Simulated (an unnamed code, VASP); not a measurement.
# HfTe5Mo: VASP beside the unnamed code

```
CELL_PARAMETERS angstrom
5.01116 0.00000 0.00000
0.00000 5.01116 0.00000
0.00000 0.00000 7.18053
ATOMIC_POSITIONS crystal
Hf 0.00000 0.00000 0.50000
Te 0.00000 0.50000 0.26129
Te 0.00000 0.50000 0.73871
Te 0.50000 0.00000 0.26129
Te 0.50000 0.00000 0.73871
Te 0.00000 0.00000 0.00000
Mo 0.50000 0.50000 0.00000
```

Change from the starting cell: species swapped into the SiSnPt5 type (P4/mmm, No. 123).

Alike in both runs: functional PBE; k mesh 4 × 4 × 2; occupations gaussian, width 0.2 eV; no spin polarisation.

The unnamed code relaxed the structure, and its values are those at the end. VASP's run is a single point on that final structure, the one shown.

```csv
,VASP,unnamed code
version,VASP 6.6.1,unnamed code
potentials or method,"VASP PAW PBE potentials, release 64 (Hf_pv, Te, Mo_sv)","scalar-relativistic, plane waves, PAW"
plane-wave cutoff (eV),500,420
valence electrons in the cell,54,120
```

|  | VASP | unnamed code | unnamed code less VASP |
| --- | --- | --- | --- |
| gap on the k mesh at the Fermi level (eV) | none | none | - |
| pressure (GPa) | -0.3 | -0.1 | +0.15 |
| rms of the force components (eV/Å) | 0.020 | 0.016 | -0.0046 |

A gap of «none» marks a metal or a gap that the smearing closes. VASP's potentials hold 54 valence electrons a cell and the unnamed code's 120, so a difference there can come from the potentials and not from the codes.

The k mesh is coarse, so the values compare programs but aren't converged. Neither program's run includes spin-orbit coupling.

How long it took:

|  | VASP | unnamed code |
| --- | --- | --- |
| wall time | not given | 105 s |
| run on | 1 core | 1 thread |
| processor | AMD EPYC 7R43 (Zen 3) | Intel Xeon Platinum 8259CL (Skylake/Cascade Lake) |
| launch command | `mpirun -np 1 vasp_std > vasp.out` | `dft run input.yaml --threads 1 --pin off --max-ram 2560MiB --backend cpu --events-out ev --progress --plain --runs-dir out` |

Each time is that of a single run on a host shared with other jobs, which can slow it. The unnamed code's time covers its whole relaxation, of 7 steps. The unnamed code was a development build. These times show the scale of the cost.
